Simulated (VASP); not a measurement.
# TaS2 in VASP: further runs

The runs below take TaS2 through single point, with PBE+D3(BJ).

Everything below comes from runs of VASP 6.6.1. Logs are shortened: lines on timing, memory, paths and dates and some standing lists are left out, and cuts for length are marked.

## Step 1: The cell of the first run

The cell holds a slab with vacuum, 3 atoms: a = 3.433 Å, b = 3.433 Å, c = 32.180 Å, α = 90.00°, β = 90.00°, γ = 120.00°.

## Step 2: Single point, PBE+D3(BJ)

The input, INCAR:

```
PREC     = Accurate       # precision mode
ENCUT    = 400            # plane-wave cutoff, eV
EDIFF    = 1E-6           # SCF threshold, eV
ISMEAR   = 0              # smearing method
SIGMA    = 0.1            # smearing width, eV
LREAL    = F              # projectors in reciprocal space
LASPH    = T              # aspherical terms in the spheres
NELM     = 120            # most SCF steps
ALGO     = Normal         # electronic algorithm
ISIF     = 2              # what is computed and relaxed
LWAVE    = F              # write WAVECAR
LCHARG   = T              # write CHGCAR
LDIPOL   = T            
IDIPOL   = 3            
DIPOL    = 0.5 0.5 0.500
GGA      = PE             # functional
IVDW     = 12             # dispersion correction
LELF     = T              # ELF
LVHAR    = T            
LVACPOTAV= T            
NBANDS   = 18             # bands
GGA_COMPAT= F            
NELMDL   = -8
```

The input, KPOINTS:

```
regular mesh
0
Gamma
  15 15 1
```

The input, POSCAR:

```
TaS2
1.0
    3.4330000000      0.0000000000      0.0000000000
   -1.7165000000      2.9730652112      0.0000000000
    0.0000000000      0.0000000000     32.1803051422
S Ta
2 1
Direct
    0.6666666667      0.3333333333      0.4512279330
    0.3333333333      0.6666666667      0.5487720670
    0.0000000000      0.0000000000      0.5000000000
```

Potentials or basis: VASP PAW PBE potentials, release 64 (S, Ta_pv).

The run is started by

```console
$ cat potpaw_PBE.64/S/POTCAR potpaw_PBE.64/Ta_pv/POTCAR > POTCAR
$ mpirun -np 1 vasp_std > vasp.out
```

OUTCAR:

```text
PREC = Accurate
   ENCUT = 400
   EDIFF = 1E-6
   ISMEAR = 0
   LREAL = F
   LASPH = T
   NELM = 120
   ISIF = 2
   GGA = PE
   IVDW = 12
   NELMDL = -8
 IVDW          = 12

 ion  position               nearest neighbor table
   1  0.667  0.333  0.451-   3 2.53   3 2.53   3 2.53
   2  0.333  0.667  0.549-   3 2.53   3 2.53   3 2.53
   3  0.000  0.000  0.500-   1 2.53   2 2.53   1 2.53   2 2.53   1 2.53   2 2.53

  LATTYP: Found a hexagonal cell.
 ALAT       =     3.4330000000
 C/A-ratio  =     9.3738144894

  Lattice vectors:

 A1 = (   3.4330000000,   0.0000000000,   0.0000000000)
 A2 = (  -1.7165000000,   2.9730652112,   0.0000000000)
 A3 = (   0.0000000000,   0.0000000000,  32.1803051422)

Analysis of symmetry for initial positions (statically):
=====================================================================
 Subroutine PRICEL returns:
 Original cell was already a primitive cell.

 Routine SETGRP: Setting up the symmetry group for a
 hexagonal supercell.

 Subroutine GETGRP returns: Found 12 space group operations
 (whereof 12 operations were pure point group operations)
 out of a pool of 24 trial point group operations.

The static configuration has the point symmetry D_3d.

Analysis of symmetry for dynamics (positions and initial velocities):
=====================================================================
 Subroutine PRICEL returns:
 Original cell was already a primitive cell.

 Routine SETGRP: Setting up the symmetry group for a
 hexagonal supercell.

 Subroutine GETGRP returns: Found 12 space group operations
 (whereof 12 operations were pure point group operations)
 out of a pool of 24 trial point group operations.

The dynamic configuration has the point symmetry D_3d.

 Subroutine INISYM returns: Found 12 space group operations
 (whereof 12 operations are pure point group operations),
 and found     1 'primitive' translations

----------------------------------------------------------------------------------------

                                     Primitive cell

  volume of cell :     328.4493

  direct lattice vectors                    reciprocal lattice vectors
     3.433000000  0.000000000  0.000000000     0.291290417  0.168176600  0.000000000
    -1.716500000  2.973065211  0.000000000     0.000000000  0.336353201  0.000000000
     0.000000000  0.000000000 32.180305142     0.000000000  0.000000000  0.031074907

[... 91 lines left out ...]
   ISIF   =      2    stress and relaxation
   ISYM   =      2    0-nonsym 1-usesym 2-fastsym
   POTIM  = 0.5000    time-step for ionic-motion
   TEBEG  =    0.0;   TEEND  =   0.0 temperature during run
   PSTRESS=    0.0 pullay stress
   NELECT =      23.0000    total number of electrons
   NUPDOWN=      -1.0000    fix difference up-down
   EMIN   =  10.00;   EMAX   =-10.00  energy-range for DOS
   EFERMI =   0.00;   METHOD = LEGACY
   ISMEAR =     0;   SIGMA  =   0.10  broadening in eV -4-tet -1-fermi 0-gaus
   EFERMI_NEDOS =   21; number of points for ismear=-14 and -15
   IALGO  =     38    algorithm
   IMIX   =      4    mixing-type and parameters
     AMIX     =   0.40;   BMIX     =  1.00
     AMIX_MAG =   1.60;   BMIX_MAG =  1.00
  volume/ion in A,a.u.               =     109.48       738.83
  Fermi-wavevector in a.u.,A,eV,Ry     =   0.674779  1.275147  6.195089  0.455326
  Thomas-Fermi vector in A             =   1.751598
   LORBIT       =      0    0 simple, 1 ext, 2 COOP (PROOUT), +10 PAW based schemes
   GGA     = PE    functional components
   LHFCALC =     F    Hartree Fock is set to
   AEXX    =    0.0000 exact exchange contribution
   IVDW    =    12    specifies the selected vdW correction
   LEPSILON=     F    determine dielectric tensor
   LRPA    =     F    only Hartree local field effects (RPA)
 non-spin polarized calculation
 Gauss-broadening in eV      SIGMA  =   0.10
  energy-cutoff  :      400.00
  volume of cell :      328.45
 maximum number of plane-waves:      6039
 NGX is ok and might be reduce to    24

 dipolmoment           0.000000      0.000000      0.000000 electrons x Angstroem

 number of electron      23.0000005 magnetization

 dipolmoment           0.000000      0.000000     -0.000000 electrons x Angstroem

 Free energy of the ion-electron system (eV)
  ---------------------------------------------------
  ext. energy  EPLUGINS =         0.00000000
  ---------------------------------------------------
  free energy    TOTEN  =       -23.08574118 eV

  energy without entropy =      -23.07802288  energy(sigma->0) =      -23.08188203

 E-fermi :  -3.2629     XC(G=0):  -2.2492

 val. band max:       -3.3367427955   @ k =   0.3333   0.1333   0.0000
 cond. band min:      -3.2310307819   @ k =   0.2667   0.1333   0.0000
 fundamental gap:      0.1057120136
 Fermi energy:        -3.2629181814

 k-point     1 :       0.0000    0.0000    0.0000
  band No.  band energies     occupation
      1     -38.7691      2.00000
      2     -38.7691      2.00000
      3     -38.7417      2.00000
      4     -17.5886      2.00000
      5     -16.3097      2.00000
      6      -9.1969      2.00000
[... 481 lines left out ...]
      5     -15.7671      2.00000
      6      -9.1023      2.00000
[... 10 lines left out ...]
     17       2.7961      0.00000
     18       3.2193      0.00000

 [... further k-points ...]

------------------------ aborting loop because EDIFF is reached ----------------------------------------

 vacuum level on the upper side and lower side of the slab       (xc-potential included)        -0.145        -0.145

 Edisp (eV)   -0.80397

 E8    (eV) :    -0.3672

  FORCE on cell =-STRESS in cart. coord.  units (eV):
  Direction    XX          YY          ZZ          XY          YZ          ZX
  --------------------------------------------------------------------------------------
  -------------------------------------------------------------------------------------
  Total      -3.21476    -3.21476    -2.91152    -0.00000     0.00000     0.00000
  in kB     -15.68161   -15.68161   -14.20241    -0.00000     0.00000     0.00000
  external pressure =      -15.19 kB  Pullay stress =        0.00 kB

 VOLUME and BASIS-vectors are now :
 -----------------------------------------------------------------------------
  energy-cutoff  :      400.00
  volume of cell :      328.45
      direct lattice vectors                 reciprocal lattice vectors
     3.433000000  0.000000000  0.000000000     0.291290417  0.168176600  0.000000000
    -1.716500000  2.973065211  0.000000000     0.000000000  0.336353201  0.000000000
     0.000000000  0.000000000 32.180305142     0.000000000  0.000000000  0.031074907

 POSITION                                       TOTAL-FORCE (eV/Angst)
 -----------------------------------------------------------------------------------
      1.71650      0.99102     14.52065         0.000000      0.000000      0.920065
     -0.00000      1.98204     17.65965        -0.000000     -0.000000     -0.920065
      0.00000      0.00000     16.09015        -0.000000     -0.000000      0.000000
 -----------------------------------------------------------------------------------
    total drift:                                0.000000      0.000000      0.000000

  FREE ENERGIE OF THE ION-ELECTRON SYSTEM (eV)
  ---------------------------------------------------
  free  energy   TOTEN  =       -23.8897154819 eV

  energy  without entropy=      -23.8819971832  energy(sigma->0) =      -23.88585633

 vacuum level on the upper side and lower side of the slab         1.883         1.883
```

stdout:

```text
POSCAR found type information on POSCAR S Ta
 POSCAR found :  2 types and       3 ions
 scaLAPACK will be used
 LDA part: xc-table for (Slater+PW92), standard interpolation
 POSCAR, INCAR and KPOINTS ok, starting setup
 FFT: planning ... GRIDC
 FFT: planning ... GRID_SOFT
 FFT: planning ... GRID
 WAVECAR not read
 entering main loop
```

Wall time 3.3 min (1 thread of Intel Xeon 8481C, shared host); peak memory 0.38 GiB.

What came out:

| Property | Result |
| --- | --- |
| Free energy | -23.8897 eV |
| Largest force | 0.920 eV/Å |
| Band gap on the k mesh | zero (an odd number of electrons rules out a gap without spin polarisation) |
| Dispersion energy per atom | -0.268 eV |
| Work function of the upper face | 5.15 eV |
| Work function of the lower face | 5.15 eV |

Forces in eV/Å, atoms in the order of the input:
```
S    0.000  0.000  0.920
S    0.000  0.000 -0.920
Ta   0.000  0.000  0.000
```

Caveat: spin-orbit coupling is left out, which moves the levels of the heavy elements; an odd number of electrons without spin polarisation forces a metal; a magnetic or distorted state may lie lower.

## Step 3: Single point, PBE+D3(BJ)

This run uses another cell than the first one.

The input, INCAR:

```
SYSTEM = TaS2
PREC = Accurate ; ENCUT = 400
EDIFF = 1E-6 ; ISMEAR = 0
SIGMA = 0.1 ; LREAL = .False.
LASPH = .True. ; NELM = 120
ALGO = Normal ; ISIF = 2
LWAVE = .False. ; LCHARG = .False.
LDIPOL = .True. ; IDIPOL = 3
DIPOL = 0.5 0.5 0.500 ; GGA = PE
IVDW = 12 ; NBANDS = 18
GGA_COMPAT = .False. ; NELMDL = -8
```

The input, KPOINTS:

```
regular mesh
0
Gamma
  15 15 1
  0 0 0
```

The input, POSCAR:

```
TaS2
1.0
    3.3440000000      0.0000000000      0.0000000000
   -1.6720000000      2.8959889503      0.0000000000
    0.0000000000      0.0000000000     32.1803051422
S Ta
2 1
Direct
    0.6666666667      0.3333333333      0.4528904405
    0.3333333333      0.6666666667      0.5471095595
    0.0000000000      0.0000000000      0.5000000000
```

Potentials or basis: VASP PAW PBE potentials, release 64 (S, Ta_pv).

The run is started by

```console
$ cat potpaw_PBE.64/S/POTCAR potpaw_PBE.64/Ta_pv/POTCAR > POTCAR
$ mpirun -np 1 vasp_std > vasp.out
```

It took 2.7 min on 1 thread of Intel Xeon 8481C, shared host; peak memory 0.39 GiB.

The run converged. Its results:

```yaml
Free_energy: -23.9903 eV
Largest_force: 0.438 eV/Å
Band_gap_on_the_k_mesh: zero (an odd number of electrons rules out a gap without spin polarisation)
Dispersion_energy_per_atom: -0.287 eV
```

Forces on the atoms (eV/Å):
```
S    0.000  0.000 -0.438
S    0.000  0.000  0.438
Ta   0.000  0.000  0.000
```

Levels at points of the mesh, in eV from the Fermi level:
```
           k point  band 8  band 9  band 10  band 11  band 12  band 13  band 14  band 15
(0.00, 0.00, 0.00)   -3.93   -2.64    -0.73    -0.73     0.11     0.11     0.43     4.12
```

Caveat: spin-orbit coupling is left out, which moves the levels of the heavy elements; an odd number of electrons without spin polarisation forces a metal; a magnetic or distorted state may lie lower.

(Part 1 of 3 ends here.)

The gap in the log of VASP goes by the Fermi energy; the results here count the filled bands.